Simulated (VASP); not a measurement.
# Ti2W3 (P6_3/mmc) in VASP: notebook

Runs on Ti2W3. Level: PBE. Tasks: single point, relaxation of cell and atoms.

Everything below comes from runs of VASP 6.6.1. Logs are shortened: lines on timing, memory, paths and dates and some standing lists are left out, and cuts for length are marked.

## (1) The cell of the first run

The structure is hexagonal, space group P6_3/mmc (No. 194). The conventional cell has a = 2.810 Å, b = 2.810 Å, c = 24.319 Å, α = 90.00°, β = 90.00°, γ = 120.00°. Within 3.7 Å of Ti (site symmetry 3m) lie 6 Ti at 2.81 Å and 6 W at 2.91 to 2.93 Å. W (site symmetry -6m2) has 6 W at 2.81 Å and 6 Ti at 2.91 Å within 3.7 Å. W (site symmetry 3m) has 9 W at 2.81 to 2.94 Å and 3 Ti at 2.93 Å within 3.7 Å.

## (2) Single point, PBE, collinear spin

Input file INCAR:

```
SYSTEM = Ti2W3
PREC     = Accurate       ! precision mode
ENCUT    = 550            ! plane-wave cutoff, eV
EDIFF    = 1E-6           ! SCF threshold, eV
ISMEAR   = 0              ! smearing method
SIGMA    = 0.1            ! smearing width, eV
LREAL    = .False.        ! projectors in reciprocal space
LASPH    = .True.         ! aspherical terms in the spheres
NELM     = 300            ! most SCF steps
ALGO     = All            ! electronic algorithm
ISIF     = 2              ! what is computed and relaxed
LWAVE    = .False.        ! write WAVECAR
LCHARG   = .True.         ! write CHGCAR
ISPIN    = 2              ! spin polarisation
MAGMOM   = 1 1 1 1 0 0 0 0 0 0 ! initial moments
LORBIT   = 11             ! projections on sites
LMAXMIX  = 4              ! l up to which the mixer works
GGA      = PE             ! functional
LVHAR    = .True.       
NBANDS   = 81             ! bands
GGA_COMPAT= .False.      
ISEARCH  = 1            
KPAR     = 4
```

Input file KPOINTS:

```
Automatic mesh
0
Gamma
  6 6 1
  0 0 0
```

Input file POSCAR:

```
Ti2W3
1.0
    2.8097224743      0.0000000000      0.0000000000
   -1.4048612372      2.4332910404      0.0000000000
    0.0000000000      0.0000000000     24.3191183930
Ti W
4 6
Direct
    0.3333333333      0.6666666667      0.1508151951
    0.3333333333      0.6666666667      0.3491848049
    0.6666666667      0.3333333333      0.8491848049
    0.6666666667      0.3333333333      0.6508151951
    0.3333333333      0.6666666667      0.7500000000
    0.3333333333      0.6666666667      0.9497111222
    0.3333333333      0.6666666667      0.5502888778
    0.6666666667      0.3333333333      0.0502888778
    0.6666666667      0.3333333333      0.2500000000
    0.6666666667      0.3333333333      0.4497111222
```

Potentials or basis: VASP PAW PBE potentials, release 64 (Ti_sv, W_sv).

Launch:

```bash
> cat potpaw_PBE.64/Ti_sv/POTCAR potpaw_PBE.64/W_sv/POTCAR > POTCAR
> mpirun -np 4 vasp_std > vasp.out
```

OUTCAR:

```text
SYSTEM = Ti2W3
   PREC = Accurate
   ENCUT = 550
   EDIFF = 1E-6
   ISMEAR = 0
   LREAL = .False.
   LASPH = .True.
   NELM = 300
   ISIF = 2
   ISPIN = 2
   LORBIT = 11
   GGA = PE

 ion  position               nearest neighbor table
   1  0.333  0.667  0.151-   9 2.91   9 2.91   9 2.91   8 2.93   8 2.93   8 2.93
   2  0.333  0.667  0.349-   9 2.91   9 2.91   9 2.91  10 2.93  10 2.93  10 2.93
   3  0.667  0.333  0.849-   5 2.91   5 2.91   5 2.91   6 2.93   6 2.93   6 2.93
   4  0.667  0.333  0.651-   5 2.91   5 2.91   5 2.91   7 2.93   7 2.93   7 2.93
   5  0.333  0.667  0.750-   3 2.91   4 2.91   3 2.91   4 2.91   3 2.91   4 2.91
   6  0.333  0.667  0.950-   3 2.93   3 2.93   3 2.93   8 2.94   8 2.94   8 2.94
   7  0.333  0.667  0.550-   4 2.93   4 2.93   4 2.93  10 2.94  10 2.94  10 2.94
   8  0.667  0.333  0.050-   1 2.93   1 2.93   1 2.93   6 2.94   6 2.94   6 2.94
   9  0.667  0.333  0.250-   1 2.91   2 2.91   1 2.91   2 2.91   1 2.91   2 2.91
  10  0.667  0.333  0.450-   2 2.93   2 2.93   2 2.93   7 2.94   7 2.94   7 2.94

  LATTYP: Found a hexagonal cell.
 ALAT       =     2.8097224743
 C/A-ratio  =     8.6553453643

  Lattice vectors:

 A1 = (   2.8097224743,   0.0000000000,   0.0000000000)
 A2 = (  -1.4048612372,   2.4332910404,   0.0000000000)
 A3 = (   0.0000000000,   0.0000000000,  24.3191183930)

Analysis of symmetry for initial positions (statically):
=====================================================================
 Subroutine PRICEL returns:
 Original cell was already a primitive cell.

 Routine SETGRP: Setting up the symmetry group for a
 hexagonal supercell.

 Subroutine GETGRP returns: Found 24 space group operations
 (whereof 12 operations were pure point group operations)
 out of a pool of 24 trial point group operations.

The static configuration has the point symmetry D_3d.
 The point group associated with its full space group is D_6h.

Analysis of symmetry for dynamics (positions and initial velocities):
=====================================================================
 Subroutine PRICEL returns:
 Original cell was already a primitive cell.

 Routine SETGRP: Setting up the symmetry group for a
 hexagonal supercell.

 Subroutine GETGRP returns: Found 24 space group operations
 (whereof 12 operations were pure point group operations)
 out of a pool of 24 trial point group operations.

The dynamic configuration has the point symmetry D_3d.
 The point group associated with its full space group is D_6h.

Analysis of structural, dynamic, and magnetic symmetry:
=====================================================================
 Subroutine PRICEL returns:
[... 160 lines left out ...]
 cond. band min:       9.7259813347   @ k =   0.1667  -0.0000   0.0000
 fundamental gap:      0.0153627424
 Fermi energy:         9.7262931405

 spin component 1

 k-point     1 :       0.0000    0.0000    0.0000
  band No.  band energies     occupation
      1     -64.1054      1.00000
      2     -64.1054      1.00000
      3     -64.0688      1.00000
      4     -64.0688      1.00000
      5     -63.8732      1.00000
      6     -63.8732      1.00000
[... 556 lines left out ...]
     77      11.2790      0.00000
     78      12.2245      0.00000
 Fermi energy:         9.7262931405

 spin component 2

 k-point     1 :       0.0000    0.0000    0.0000
  band No.  band energies     occupation
      1     -64.0971      1.00000
      2     -64.0971      1.00000
      3     -64.0606      1.00000
      4     -64.0606      1.00000
      5     -63.8444      1.00000
      6     -63.8443      1.00000
[... 556 lines left out ...]
     77      11.4080      0.00000
     78      12.3303      0.00000
 [bands above 78 left out]

------------------------ aborting loop because EDIFF is reached ----------------------------------------

  FORCE on cell =-STRESS in cart. coord.  units (eV):
  Direction    XX          YY          ZZ          XY          YZ          ZX
  --------------------------------------------------------------------------------------
  -------------------------------------------------------------------------------------
  Total        0.2687918      0.2687918      0.2109428     -0.0000000     -0.0000000     -0.0000000
  in kB        2.5901279      2.5901279      2.0326850     -0.0000000     -0.0000000     -0.0000000
  external PRESSURE =       2.4043136 kB  Pullay stress =       0.0000000 kB

 VOLUME and BASIS-vectors are now :
 -----------------------------------------------------------------------------
  energy-cutoff  :      550.00
  volume of cell :      166.27
      direct lattice vectors                 reciprocal lattice vectors
     2.809722474  0.000000000  0.000000000     0.355907037  0.205483023  0.000000000
    -1.404861237  2.433291040  0.000000000     0.000000000  0.410966047  0.000000000
     0.000000000  0.000000000 24.319118393     0.000000000  0.000000000  0.041119912

 POSITION                                       TOTAL-FORCE (eV/Angst)
 -----------------------------------------------------------------------------------
     -0.00000      1.62219      3.66769         0.000000      0.000000      0.009317
     -0.00000      1.62219      8.49187        -0.000000      0.000000     -0.009317
      1.40486      0.81110     20.65143        -0.000000     -0.000000     -0.009317
      1.40486      0.81110     15.82725         0.000000     -0.000000      0.009317
     -0.00000      1.62219     18.23934         0.000000      0.000000     -0.000000
     -0.00000      1.62219     23.09614         0.000000     -0.000000     -0.019810
     -0.00000      1.62219     13.38254         0.000000     -0.000000      0.019810
      1.40486      0.81110      1.22298        -0.000000      0.000000      0.019810
      1.40486      0.81110      6.07978        -0.000000     -0.000000     -0.000000
      1.40486      0.81110     10.93658        -0.000000      0.000000     -0.019810
 -----------------------------------------------------------------------------------
    total drift:                                0.000000     -0.000000      0.000000

  FREE ENERGIE OF THE ION-ELECTRON SYSTEM (eV)
  ---------------------------------------------------
  free  energy   TOTEN  =      -105.5719807528 eV

  energy  without entropy=     -105.4814736418  energy(sigma->0) =     -105.52672720

 total charge

# of ion       s       p       d       tot
------------------------------------------
    1        2.246   6.154   1.916  10.316
    2        2.246   6.154   1.916  10.316
    3        2.246   6.154   1.916  10.316
    4        2.246   6.154   1.916  10.316
    5        2.420   6.270   3.326  12.015
    6        2.408   6.286   3.297  11.991
    7        2.408   6.286   3.297  11.991
    8        2.408   6.286   3.297  11.991
    9        2.420   6.270   3.326  12.015
   10        2.408   6.286   3.297  11.991
--------------------------------------------------
tot         23.456  62.299  27.503 113.258

 magnetization (x)

# of ion       s       p       d       tot
------------------------------------------
    1        0.003   0.012   0.205   0.221
    2        0.003   0.012   0.205   0.221
    3        0.003   0.012   0.205   0.221
    4        0.003   0.012   0.205   0.221
    5        0.002   0.016   0.053   0.071
    6        0.001   0.004   0.015   0.020
    7        0.001   0.004   0.015   0.020
    8        0.001   0.004   0.015   0.020
    9        0.002   0.016   0.053   0.071
   10        0.001   0.004   0.015   0.020
--------------------------------------------------
tot          0.020   0.098   0.984   1.103
```

Wall time 13 min (4 MPI ranks of Intel Xeon Platinum 8375C at 2.90GHz (Ice Lake), shared host); peak memory 0.63 GiB.

What came out:

```
Free energy                                           : -105.5720 eV
Pressure                                              : 0.2 GPa
Largest force                                         : 0.020 eV/Å
Net moment                                            : 1.50 μB per cell
Site moments                                          : Ti +0.22; W +0.07, +0.02 (each value once) μB
Valence electrons inside the program's atomic spheres : Ti 10.32; W 12.02, 11.99 (each value once)
```

Forces in eV/Å, atoms in the order of the input:
```
Ti   0.000  0.000  0.009
Ti   0.000  0.000 -0.009
Ti   0.000  0.000 -0.009
Ti   0.000  0.000  0.009
W    0.000  0.000  0.000
W    0.000  0.000 -0.020
W    0.000  0.000  0.020
W    0.000  0.000  0.020
W    0.000  0.000  0.000
W    0.000  0.000 -0.020
```

Caveat: the k points lie up to 0.43 Å⁻¹ apart; a moment this small can come from the mesh or the smearing; spin-orbit coupling is left out, which moves the levels of the heavy elements.

## (3) Relaxation of cell and atoms, PBE

This run uses another cell than the first one, of 16.10 Å³/atom.

Input file INCAR:

```
PREC = Accurate
ENCUT = 550
EDIFF = 1E-7
ISMEAR = 0
SIGMA = 0.1
LREAL = False
LASPH = True
NELM = 300
ALGO = All
ISIF = 3
LWAVE = False
LCHARG = False
GGA = PE
IBRION = 2
NSW = 90
EDIFFG = -0.04
GGA_COMPAT = False
NELMIN = 4
ISEARCH = 1
KPAR = 4
```

Input file KPOINTS:

```
regular mesh
0
Gamma
  6 6 1
```

Input file POSCAR:

```
Ti2W3
1.0
    2.7122000300      0.0000000000      0.0000000000
   -1.3561000200      2.3488341300      0.0000000000
    0.0000000000      0.0000000000     25.2776738100
Ti W
4 6
Direct
    0.3333333300      0.6666666700      0.1500000000
    0.3333333300      0.6666666700      0.3500000000
    0.6666666700      0.3333333300      0.8500000000
    0.6666666700      0.3333333300      0.6500000000
    0.3333333300      0.6666666700      0.7500000000
    0.3333333300      0.6666666700      0.9500000000
    0.3333333300      0.6666666700      0.5500000000
    0.6666666700      0.3333333300      0.0500000000
    0.6666666700      0.3333333300      0.2500000000
    0.6666666700      0.3333333300      0.4500000000
```

Potentials or basis: VASP PAW PBE potentials, release 64 (Ti_sv, W_sv).

Launch:

```bash
> cat potpaw_PBE.64/Ti_sv/POTCAR potpaw_PBE.64/W_sv/POTCAR > POTCAR
> mpirun -np 4 vasp_std > vasp.out
```

It took 21 min on 4 MPI ranks of Intel Xeon Platinum 8488C (Sapphire Rapids), shared host; peak memory 0.44 GiB.

Results (log left out):

| Property | Result |
| --- | --- |
| Free energy | -105.5633 eV |
| Relaxed volume | 16.64 Å³/atom |
| Relaxed cell | a = 2.812 Å, b = 2.812 Å, c = 24.288 Å, α = 90.00°, β = 90.00°, γ = 120.00° |
| Space group after relaxing (to 0.1 Å) | P6_3/mmc (No. 194) |
| Energy gained by relaxing | 58.8 meV/atom |
| Ionic steps | 11 |
| Pressure after relaxing | 0.0 GPa |
| Largest force after relaxing | 0.010 eV/Å |
| Band gap on the k mesh | zero (bands 66 and 67 overlap by 1.16 eV) |

Forces on the atoms (eV/Å):
```
Ti   0.000  0.000  0.010
Ti   0.000  0.000 -0.010
Ti   0.000  0.000 -0.010
Ti   0.000  0.000  0.010
W    0.000  0.000  0.000
W    0.000  0.000 -0.005
W    0.000  0.000  0.005
W    0.000  0.000  0.005
W    0.000  0.000  0.000
W    0.000  0.000 -0.005
```

Stress tensor (GPa, compression positive):
```
-0.08  0.00  0.00
 0.00 -0.08  0.00
 0.00  0.00  0.19
```

Step by step:
| step | energy change (eV) | largest force (eV/Å) | pressure (GPa) | volume (Å³) |
| --- | --- | --- | --- | --- |
| 1 | 0.0000 | 0.3209 | 8.61 | 161.03 |
| 2 | 0.2120 | 0.2041 | -15.09 | 181.62 |
| 3 | -0.4629 | 0.0869 | -3.57 | 170.07 |
| 4 | -0.5496 | 0.4968 | 1.47 | 165.37 |
| 5 | -0.5733 | 0.3049 | -0.28 | 166.89 |
| 6 | -0.5835 | 0.0961 | 0.43 | 166.17 |
| 7 | -0.5838 | 0.0994 | 0.58 | 166.03 |
| 8 | -0.5852 | 0.0769 | -0.72 | 167.01 |
| 9 | -0.5860 | 0.0856 | -0.23 | 166.63 |
| 10 | -0.5876 | 0.0463 | -0.10 | 166.50 |
| 11 | -0.5879 | 0.0099 | 0.01 | 166.38 |

Final structure:
```cif
data_structure
_symmetry_space_group_name_H-M 'P 1'
_symmetry_Int_Tables_number 1
_cell_length_a 2.8125
_cell_length_b 2.8125
_cell_length_c 24.2884
_cell_angle_alpha 90.000
_cell_angle_beta 90.000
_cell_angle_gamma 120.000
_cell_volume 166.38
loop_
_atom_site_label
_atom_site_type_symbol
_atom_site_fract_x
_atom_site_fract_y
_atom_site_fract_z
_atom_site_occupancy
Ti1 Ti 0.33333 0.66667 0.15083 1
Ti2 Ti 0.33333 0.66667 0.34917 1
Ti3 Ti 0.66667 0.33333 0.84917 1
Ti4 Ti 0.66667 0.33333 0.65083 1
W1 W 0.33333 0.66667 0.75000 1
W2 W 0.33333 0.66667 0.94963 1
W3 W 0.33333 0.66667 0.55037 1
W4 W 0.66667 0.33333 0.05037 1
W5 W 0.66667 0.33333 0.25000 1
W6 W 0.66667 0.33333 0.44963 1
```

Levels at points of the mesh, in eV from the Fermi level:
```tsv
k point	band 63	band 64	band 65	band 66	band 67	band 68	band 69	band 70	band 71	band 72
(0.00, 0.00, 0.00)	-0.18	-0.18	-0.17	-0.09	-0.09	-0.09	-0.08	-0.08	-0.02	0.09
(0.50, 0.00, 0.00)	0.23	0.27	0.34	0.63	0.69	0.81	0.97	1.06	1.10	1.13
```

Caveat: the k points lie up to 0.43 Å⁻¹ apart in the final cell, too coarse for converged energies and pressures of a metal; spin-orbit coupling is left out, which moves the levels of the heavy elements.
